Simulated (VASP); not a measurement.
# ScAl4As (P4/mmm) in VASP: a series of runs

ScAl4As is run at these levels: PBE; tasks: single point, relaxation of cell and atoms.

All numbers are computed with VASP 6.6.1; they aren't measurements. Logs are shortened: lines on timing, memory, paths and dates and some standing lists are left out, and cuts for length are marked.

### Step 1. The cell of the first run

Symmetry: P4/mmm, No. 123, tetragonal system. Conventional cell: a = 4.162 Å, b = 4.162 Å, c = 6.060 Å, α = 90.00°, β = 90.00°, γ = 90.00°. Sc (site symmetry 4/mmm) has 14 Al at 2.94 to 3.32 Å within 3.9 Å. Al (site symmetry 4/mmm) has 2 Al at 1.55 Å within 2.1 Å. Al (site symmetry 4mm) has 1 As at 1.48 Å and 1 Al at 1.55 Å within 2.0 Å. Within 3.9 Å of Al (site symmetry 4/mmm) lie 4 As at 2.94 Å and 2 Sc at 3.03 Å and 8 Al at 3.30 Å. As (site symmetry 4/mmm) has 2 Al at 1.48 Å within 2.0 Å.

The cell was generated, and may not be a known phase.

### Step 2. Single point, PBE

INCAR

```
SYSTEM = ScAl4As
PREC = Accurate ; ENCUT = 520
EDIFF = 1E-6 ; ISMEAR = 0
SIGMA = 0.1 ; LREAL = .False.
LASPH = .True. ; NELM = 80
ALGO = Normal ; ISIF = 2
LWAVE = .False. ; LCHARG = .False.
GGA = PE ; NBANDS = 23
```

KPOINTS

```
Automatic mesh
0
Gamma
  4 4 4
  0 0 0
```

POSCAR

```
ScAl4As
1.0
    4.1616002900      0.0000000000      0.0000000000
    0.0000000000      4.1616002900      0.0000000000
    0.0000000000      0.0000000000      6.0596107500
Sc Al As
1 4 1
Direct
    0.5000000000      0.5000000000      0.5000000000
    0.0000000000      0.0000000000      0.5000000000
    0.0000000000      0.0000000000      0.7553355700
    0.0000000000      0.0000000000      0.2446644300
    0.5000000000      0.5000000000      0.0000000000
    0.0000000000      0.0000000000      0.0000000000
```

Potentials or basis: VASP PAW PBE potentials, release 64 (Sc_sv, Al, As).

Launch:

```
> cat potpaw_PBE.64/Sc_sv/POTCAR potpaw_PBE.64/Al/POTCAR potpaw_PBE.64/As/POTCAR > POTCAR
> mpirun -np 1 vasp_std > vasp.out
```

OUTCAR:

```text
SYSTEM = ScAl4As
   PREC = Accurate
   ENCUT = 520
   EDIFF = 1E-6
   ISMEAR = 0
   LREAL = .False.
   LASPH = .True.
   NELM = 80
   ISIF = 2
   GGA = PE

 ion  position               nearest neighbor table
   1  0.500  0.500  0.500-   2 2.94   2 2.94   2 2.94   2 2.94   5 3.03   5 3.03   3 3.32   4 3.32
                             4 3.32   3 3.32   4 3.32   3 3.32   3 3.32   4 3.32
   2  0.000  0.000  0.500-   3 1.55   4 1.55   1 2.94   1 2.94   1 2.94   1 2.94   6 3.03   6 3.03

   3  0.000  0.000  0.755-   6 1.48   2 1.55   4 2.97   4 3.09   5 3.30   5 3.30   5 3.30   5 3.30
                             1 3.32   1 3.32   1 3.32   1 3.32
   4  0.000  0.000  0.245-   6 1.48   2 1.55   3 2.97   3 3.09   5 3.30   5 3.30   5 3.30   5 3.30
                             1 3.32   1 3.32   1 3.32   1 3.32
   5  0.500  0.500  0.000-   6 2.94   6 2.94   6 2.94   6 2.94   1 3.03   1 3.03   4 3.30   3 3.30
                             3 3.30   4 3.30   4 3.30   3 3.30   4 3.30   3 3.30
   6  0.000  0.000  0.000-   3 1.48   4 1.48   5 2.94   5 2.94   5 2.94   5 2.94   2 3.03   2 3.03

 -----------------------------------------------------------------------------
|                                                                             |
|           W    W    AA    RRRRR   N    N  II  N    N   GGGG   !!!           |
|           W    W   A  A   R    R  NN   N  II  NN   N  G    G  !!!           |
|           W    W  A    A  R    R  N N  N  II  N N  N  G       !!!           |
|           W WW W  AAAAAA  RRRRR   N  N N  II  N  N N  G  GGG   !            |
|           WW  WW  A    A  R   R   N   NN  II  N   NN  G    G                |
|           W    W  A    A  R    R  N    N  II  N    N   GGGG   !!!           |
|                                                                             |
|     The distance between some ions is very small. Please check the          |
|     nearest-neighbor list in the OUTCAR file.                               |
|     I HOPE YOU KNOW WHAT YOU ARE DOING!                                     |
|                                                                             |
 -----------------------------------------------------------------------------

  LATTYP: Found a simple tetragonal cell.
 ALAT       =     4.1616002900
 C/A-ratio  =     1.4560770684

  Lattice vectors:

 A1 = (   4.1616002900,   0.0000000000,   0.0000000000)
 A2 = (   0.0000000000,   4.1616002900,   0.0000000000)
 A3 = (   0.0000000000,   0.0000000000,   6.0596107500)

Analysis of symmetry for initial positions (statically):
=====================================================================
 Subroutine PRICEL returns:
 Original cell was already a primitive cell.

 Routine SETGRP: Setting up the symmetry group for a
 simple tetragonal supercell.

 Subroutine GETGRP returns: Found 16 space group operations
 (whereof 16 operations were pure point group operations)
 out of a pool of 16 trial point group operations.

The static configuration has the point symmetry D_4h.

Analysis of symmetry for dynamics (positions and initial velocities):
=====================================================================
 Subroutine PRICEL returns:
 Original cell was already a primitive cell.

 Routine SETGRP: Setting up the symmetry group for a
 simple tetragonal supercell.

 Subroutine GETGRP returns: Found 16 space group operations
 (whereof 16 operations were pure point group operations)
 out of a pool of 16 trial point group operations.

The dynamic configuration has the point symmetry D_4h.

 Subroutine INISYM returns: Found 16 space group operations
 (whereof 16 operations are pure point group operations),
 and found     1 'primitive' translations

----------------------------------------------------------------------------------------

                                     Primitive cell

  volume of cell :     104.9459

  direct lattice vectors                    reciprocal lattice vectors
     4.161600290  0.000000000  0.000000000     0.240292179  0.000000000  0.000000000
     0.000000000  4.161600290  0.000000000     0.000000000  0.240292179  0.000000000
     0.000000000  0.000000000  6.059610750     0.000000000  0.000000000  0.165027102

  length of vectors
     4.161600290  4.161600290  6.059610750     0.240292179  0.240292179  0.165027102

  position of ions in fractional coordinates (direct lattice)
     0.500000000  0.500000000  0.500000000
     0.000000000  0.000000000  0.500000000
     0.000000000  0.000000000  0.755335570
     0.000000000  0.000000000  0.244664430
     0.500000000  0.500000000  0.000000000
     0.000000000  0.000000000  0.000000000

  ion indices of the primitive-cell ions
   primitive index   ion index
                 1           1
                 2           2
                 3           3
                 4           4
                 5           5
                 6           6

----------------------------------------------------------------------------------------

 KPOINTS: Automatic mesh

Automatic generation of k-mesh.
 Grid dimensions read from file:
 generate k-points for:    4    4    4

 Generating k-lattice:

  Cartesian coordinates                     Fractional coordinates (reciprocal lattice)
     0.060073045  0.000000000  0.000000000     0.250000000  0.000000000  0.000000000
     0.000000000  0.060073045  0.000000000     0.000000000  0.250000000  0.000000000
     0.000000000  0.000000000  0.041256775     0.000000000  0.000000000  0.250000000

  Length of vectors
     0.060073045  0.060073045  0.041256775

  Shift w.r.t. Gamma in fractional coordinates (k-lattice)
     0.000000000  0.000000000  0.000000000

 Subroutine IBZKPT returns following result:
 ===========================================

 Found     18 irreducible k-points:

 Following reciprocal coordinates:
            Coordinates               Weight
  0.000000  0.000000  0.000000      1.000000
  0.250000  0.000000  0.000000      4.000000
  0.500000  0.000000  0.000000      2.000000
  0.250000  0.250000  0.000000      4.000000
  0.500000  0.250000  0.000000      4.000000
  0.500000  0.500000  0.000000      1.000000
[... 10 lines left out ...]
  0.500000  0.250000  0.500000      4.000000
  0.500000  0.500000  0.500000      1.000000
   k-points           NKPTS =     18   k-points in BZ     NKDIM =     18   number of bands    NBANDS=     23
   number of dos      NEDOS =    301   number of ions     NIONS =      6
   total plane-waves  NPLWV =  49152
   dimension x,y,z NGX =    32 NGY =   32 NGZ =   48
   dimension x,y,z NGXF=    64 NGYF=   64 NGZF=   96
   ions per type =               1   4   1
   NGX,Y,Z   is equivalent  to a cutoff of  12.78, 12.78, 13.17 a.u.
   NGXF,Y,Z  is equivalent  to a cutoff of  25.57, 25.57, 26.34 a.u.
 SYSTEM =  ScAl4As
   PREC   = accura    normal or accurate (medium, high low for compatibility)
   ISTART =      0    job   : 0-new  1-cont  2-samecut
   ICHARG =      2    charge: 1-file 2-atom 10-const
   ISPIN  =      1    spin polarized calculation?
   LNONCOLLINEAR =      F non collinear calculations
   LSORBIT =      F    spin-orbit coupling
   LASPH  =      T    aspherical Exc in radial PAW
   ENCUT  =  520.0 eV  38.22 Ry    6.18 a.u.   7.74  7.74 11.27*2*pi/ulx,y,z
   NELM   =     80;   NELMIN=  2; NELMDL= -5     # of ELM steps
   EDIFF  = 0.1E-05   stopping-criterion for ELM
   LREAL  =      F    real-space projection
   EDIFFG = 0.1E-04   stopping-criterion for IOM
   NSW    =      0    number of steps for IOM
   IBRION =     -1    ionic relax: 0-MD 1-quasi-New 2-CG
   NFREE  =      0    steps in history (QN), initial steepest desc. (CG)
   ISIF   =      2    stress and relaxation
   ISYM   =      2    0-nonsym 1-usesym 2-fastsym
   POTIM  = 0.5000    time-step for ionic-motion
   TEBEG  =    0.0;   TEEND  =   0.0 temperature during run
   PSTRESS=    0.0 pullay stress
   NELECT =      28.0000    total number of electrons
   NUPDOWN=      -1.0000    fix difference up-down
   EMIN   =  10.00;   EMAX   =-10.00  energy-range for DOS
   EFERMI =   0.00;   METHOD = LEGACY
   ISMEAR =     0;   SIGMA  =   0.10  broadening in eV -4-tet -1-fermi 0-gaus
   EFERMI_NEDOS =   21; number of points for ismear=-14 and -15
   IALGO  =     38    algorithm
   IMIX   =      4    mixing-type and parameters
     AMIX     =   0.40;   BMIX     =  1.00
     AMIX_MAG =   1.60;   BMIX_MAG =  1.00
  volume/ion in A,a.u.               =      17.49       118.03
  Fermi-wavevector in a.u.,A,eV,Ry     =   1.053915  1.991611 15.112499  1.110737
  Thomas-Fermi vector in A             =   2.189055
   LORBIT       =      0    0 simple, 1 ext, 2 COOP (PROOUT), +10 PAW based schemes
   GGA     = PE    functional components
   LHFCALC =     F    Hartree Fock is set to
   AEXX    =    0.0000 exact exchange contribution
   IVDW    =     0    specifies the selected vdW correction
   LEPSILON=     F    determine dielectric tensor
   LRPA    =     F    only Hartree local field effects (RPA)
 non-spin polarized calculation
 Gauss-broadening in eV      SIGMA  =   0.10
  energy-cutoff  :      520.00
  volume of cell :      104.95
 maximum number of plane-waves:      2848
 NGX is ok and might be reduce to    32

 number of electron      27.9999998 magnetization

 Free energy of the ion-electron system (eV)
  ---------------------------------------------------
  ext. energy  EPLUGINS =         0.00000000
  ---------------------------------------------------
  free energy    TOTEN  =        21.28638847 eV

  energy without entropy =       21.29605182  energy(sigma->0) =       21.29122014

 E-fermi :   6.7091     XC(G=0):  -9.9997

 val. band max:        6.6931324316   @ k =   0.5000   0.0000   0.0000
 cond. band min:       6.7875887873   @ k =   0.2500   0.2500   0.2500
 fundamental gap:      0.0944563558
 Fermi energy:         6.7091220594

 k-point     1 :       0.0000    0.0000    0.0000
  band No.  band energies     occupation
      1     -42.9814      2.00000
      2     -21.6038      2.00000
      3     -21.6038      2.00000
      4     -21.5731      2.00000
      5      -7.5847      2.00000
      6      -1.1079      2.00000
[... 457 lines left out ...]
     22      11.5923      0.00000
     23      11.5923      0.00000

------------------------ aborting loop because EDIFF is reached ----------------------------------------

  FORCE on cell =-STRESS in cart. coord.  units (eV):
  Direction    XX          YY          ZZ          XY          YZ          ZX
  --------------------------------------------------------------------------------------
  -------------------------------------------------------------------------------------
  Total       -3.0225475     -3.0225475    255.5903899      0.0000000      0.0000000      0.0000000
  in kB      -46.1443206    -46.1443206   3902.0213852      0.0000000      0.0000000      0.0000000
  external PRESSURE =    1269.9109147 kB  Pullay stress =       0.0000000 kB

 VOLUME and BASIS-vectors are now :
 -----------------------------------------------------------------------------
  energy-cutoff  :      520.00
  volume of cell :      104.95
      direct lattice vectors                 reciprocal lattice vectors
     4.161600290  0.000000000  0.000000000     0.240292179  0.000000000  0.000000000
     0.000000000  4.161600290  0.000000000     0.000000000  0.240292179  0.000000000
     0.000000000  0.000000000  6.059610750     0.000000000  0.000000000  0.165027102

 POSITION                                       TOTAL-FORCE (eV/Angst)
 -----------------------------------------------------------------------------------
      2.08080      2.08080      3.02981        -0.000000     -0.000000      0.000000
      0.00000      0.00000      3.02981        -0.000000     -0.000000      0.000000
      0.00000      0.00000      4.57704         0.000000      0.000000    -23.145062
      0.00000      0.00000      1.48257        -0.000000     -0.000000     23.145062
      2.08080      2.08080      0.00000        -0.000000     -0.000000      0.000000
      0.00000      0.00000      0.00000        -0.000000     -0.000000      0.000000
 -----------------------------------------------------------------------------------
    total drift:                                0.000000      0.000000     -0.000000

  FREE ENERGIE OF THE ION-ELECTRON SYSTEM (eV)
  ---------------------------------------------------
  free  energy   TOTEN  =        21.2863884669 eV

  energy  without entropy=       21.2960518152  energy(sigma->0) =       21.29122014
```

It took 22 s on 1 thread of Intel Xeon 6975P-C (Granite Rapids), shared host; peak memory 0.22 GiB.

Results:

| Item | Value |
| --- | --- |
| Free energy | 21.2864 eV |
| Pressure | 127.0 GPa |
| Largest force | 23.145 eV/Å |
| Band gap on the k mesh | zero (bands 14 and 15 overlap by 0.55 eV) |

Forces on the atoms (eV/Å):
```
Sc    0.000   0.000   0.000
Al    0.000   0.000   0.000
Al    0.000   0.000 -23.145
Al    0.000   0.000  23.145
Al    0.000   0.000   0.000
As    0.000   0.000   0.000
```

Levels at points of the mesh, in eV from the Fermi level:
```tsv
k point	band 11	band 12	band 13	band 14	band 15	band 16	band 17	band 18
(0.00, 0.00, 0.00)	-0.40	-0.18	-0.18	0.09	0.16	0.16	1.20	1.76
(0.50, 0.00, 0.00)	-2.29	-1.19	-0.65	-0.02	0.39	1.19	1.53	1.72
(0.50, 0.50, 0.00)	-2.13	-2.13	-1.68	-1.68	0.34	0.97	1.84	2.55
(0.00, 0.00, 0.50)	-2.10	-1.23	-1.23	-0.38	-0.16	1.23	1.37	1.37
(0.50, 0.00, 0.50)	-2.78	-1.87	-0.48	-0.03	0.56	0.78	1.81	2.29
(0.50, 0.50, 0.50)	-3.43	-3.14	-1.68	-1.24	0.44	0.44	1.86	2.55
```

Caveat: the k points lie up to 0.38 Å⁻¹ apart, too coarse for converged energies and pressures of a metal; atoms lie so close that the PAW spheres overlap strongly, which falsifies energies and pressures; forces of over 1 eV/Å act on the atoms, so gaps and moduli don't describe the material at rest.

### Step 3. Single point, PBE

This run uses another cell than the first one, of 23.66 Å³/atom.

INCAR

```
PREC     = Accurate       # precision mode
ENCUT    = 520            # plane-wave cutoff, eV
EDIFF    = 1E-6           # SCF threshold, eV
ISMEAR   = 0              # smearing method
SIGMA    = 0.1            # smearing width, eV
LREAL    = False          # projectors in reciprocal space
LASPH    = True           # aspherical terms in the spheres
NELM     = 80             # most SCF steps
ALGO     = Normal         # electronic algorithm
ISIF     = 2              # what is computed and relaxed
LWAVE    = False          # write WAVECAR
LCHARG   = True           # write CHGCAR
GGA      = PE             # functional
LELF     = True           # ELF
LVHAR    = True         
NBANDS   = 23             # bands
```

KPOINTS

```
Automatic mesh
0
Gamma
  4 4 4
```

POSCAR

```
ScAl4As
1.0
    3.7680131356      0.0000000000      0.0000000000
    0.0000000000      3.7680131356      0.0000000000
    0.0000000000      0.0000000000      9.9990356172
Sc Al As
1 4 1
Direct
    0.5000000000      0.5000000000      0.5000000000
    0.0000000000      0.0000000000      0.5000000000
    0.0000000000      0.0000000000      0.7497952388
    0.0000000000      0.0000000000      0.2502047612
    0.5000000000      0.5000000000      0.0000000000
    0.0000000000      0.0000000000      0.0000000000
```

Potentials or basis: VASP PAW PBE potentials, release 64 (Sc_sv, Al, As).

Launch:

```
> cat potpaw_PBE.64/Sc_sv/POTCAR potpaw_PBE.64/Al/POTCAR potpaw_PBE.64/As/POTCAR > POTCAR
> mpirun -np 1 vasp_std > vasp.out
```

Wall time 32 s (1 thread of Intel Xeon 6975P-C (Granite Rapids), shared host); peak memory 0.26 GiB.

Results (log left out):

| Property | Result |
| --- | --- |
| Free energy | -23.6396 eV |
| Pressure | 0.0 GPa |
| Largest force | 0.019 eV/Å |
| Band gap on the k mesh | zero (bands 14 and 15 overlap by 2.60 eV) |

Forces on the atoms (eV/Å):
```
Sc   0.000  0.000  0.000
Al   0.000  0.000  0.000
Al   0.000  0.000 -0.019
Al   0.000  0.000  0.019
Al   0.000  0.000  0.000
As   0.000  0.000  0.000
```

Stress tensor (GPa, compression positive):
```
 0.03  0.00  0.00
 0.00  0.03  0.00
 0.00  0.00 -0.10
```

Levels at points of the mesh, in eV from the Fermi level:
| k point | band 10 | band 11 | band 12 | band 13 | band 14 | band 15 | band 16 | band 17 | band 18 | band 19 |
| --- | --- | --- | --- | --- | --- | --- | --- | --- | --- | --- |
| (0.00, 0.00, 0.00) | -1.97 | -1.97 | -1.25 | -0.26 | 1.53 | 1.53 | 1.59 | 1.64 | 2.28 | 2.28 |
| (0.50, 0.00, 0.00) | -2.99 | -2.23 | -1.18 | -0.88 | -0.19 | -0.05 | 1.49 | 2.14 | 2.39 | 2.54 |
| (0.50, 0.50, 0.00) | -3.32 | -1.77 | -1.56 | -1.56 | -1.07 | -1.07 | -0.34 | 1.08 | 1.33 | 1.55 |
| (0.00, 0.00, 0.50) | -1.97 | -1.33 | -1.04 | -0.26 | 0.06 | 1.60 | 1.60 | 1.64 | 2.12 | 2.12 |
| (0.50, 0.00, 0.50) | -3.56 | -1.41 | -1.04 | -0.88 | -0.21 | 0.56 | 1.12 | 1.48 | 2.13 | 2.55 |
| (0.50, 0.50, 0.50) | -3.31 | -2.91 | -1.74 | -1.74 | -0.66 | -0.66 | 0.59 | 0.93 | 0.93 | 1.30 |

Caveat: the k points lie up to 0.42 Å⁻¹ apart, too coarse for converged energies and pressures of a metal.

### Step 4. Relaxation of cell and atoms, PBE

INCAR

```
PREC     = Accurate       # precision mode
ENCUT    = 600            # plane-wave cutoff, eV
EDIFF    = 1E-6           # SCF threshold, eV
ISMEAR   = 0              # smearing method
SIGMA    = 0.1            # smearing width, eV
LREAL    = F              # projectors in reciprocal space
LASPH    = T              # aspherical terms in the spheres
NELM     = 60             # most SCF steps
ALGO     = Normal         # electronic algorithm
ISIF     = 3              # what is computed and relaxed
LWAVE    = F              # write WAVECAR
LCHARG   = F              # write CHGCAR
GGA      = PE             # functional
IBRION   = 2              # ionic algorithm
NSW      = 90             # ionic steps
EDIFFG   = -0.04          # ionic threshold
```

KPOINTS is that of step 3.

POSCAR

```
ScAl4As
1.0
    4.1616002900      0.0000000000      0.0000000000
    0.0000000000      4.1616002900      0.0000000000
    0.0000000000      0.0000000000      6.0596107500
Sc Al As
1 4 1
Direct
    0.5000000000      0.5000000000      0.5000000000
    0.0000000000      0.0000000000      0.5000000000
    0.0000000000      0.0000000000      0.7553355700
    0.0000000000      0.0000000000      0.2446644300
    0.5000000000      0.5000000000      0.0000000000
    0.0000000000      0.0000000000      0.0000000000
```

Launch:

```
> cat potpaw_PBE.64/Sc_sv/POTCAR potpaw_PBE.64/Al/POTCAR potpaw_PBE.64/As/POTCAR > POTCAR
> mpirun -np 1 vasp_std > vasp.out
```

Wall time 17 min (1 thread of Intel Xeon 6975P-C (Granite Rapids), shared host); peak memory 0.29 GiB.

The run converged. Its results:

```yaml
Free_energy: -23.6182 eV
Relaxed_volume: 23.60 Å³/atom
Relaxed_cell: a = 3.769 Å, b = 3.769 Å, c = 9.967 Å, α = 90.00°, β = 90.00°, γ = 90.00°
Space_group_after_relaxing_to_0.1_Å: P4/mmm (No. 123)
Pressure_after_relaxing: 0.0 GPa
Band_gap_on_the_k_mesh: zero (bands 14 and 15 overlap by 2.60 eV)
```

Final structure:
```
Sc Al As
1.0
     3.76894    0.00000    0.00000
     0.00000    3.76894    0.00000
     0.00000    0.00000    9.96671
Sc Al As
1 4 1
Cartesian
  1.8845 1.8845 4.9834
  0.0000 0.0000 4.9834
  0.0000 0.0000 7.4713
  0.0000 0.0000 2.4954
  1.8845 1.8845 0.0000
  0.0000 0.0000 0.0000
```

Levels at points of the mesh, in eV from the Fermi level:
```tsv
k point	band 12	band 13	band 14	band 15	band 16	band 17
(0.00, 0.00, 0.00)	-1.26	-0.26	1.52	1.52	1.61	2.26
(0.50, 0.00, 0.00)	-1.15	-0.90	-0.20	-0.04	1.50	2.14
(0.50, 0.50, 0.00)	-1.57	-1.57	-1.08	-1.08	-0.32	1.07
(0.00, 0.00, 0.50)	-1.02	-0.26	0.09	1.59	1.59	1.64
(0.50, 0.00, 0.50)	-1.04	-0.89	-0.22	0.58	1.16	1.49
(0.50, 0.50, 0.50)	-1.76	-1.76	-0.67	-0.67	0.58	0.94
```

Caveat: the k points lie up to 0.42 Å⁻¹ apart in the final cell, too coarse for converged energies and pressures of a metal; the volume moved by over 15 % at a fixed basis, so the end points are rough.

[end of part 1 of 2]

The gap in the log of VASP goes by the Fermi energy; the results here count the filled bands.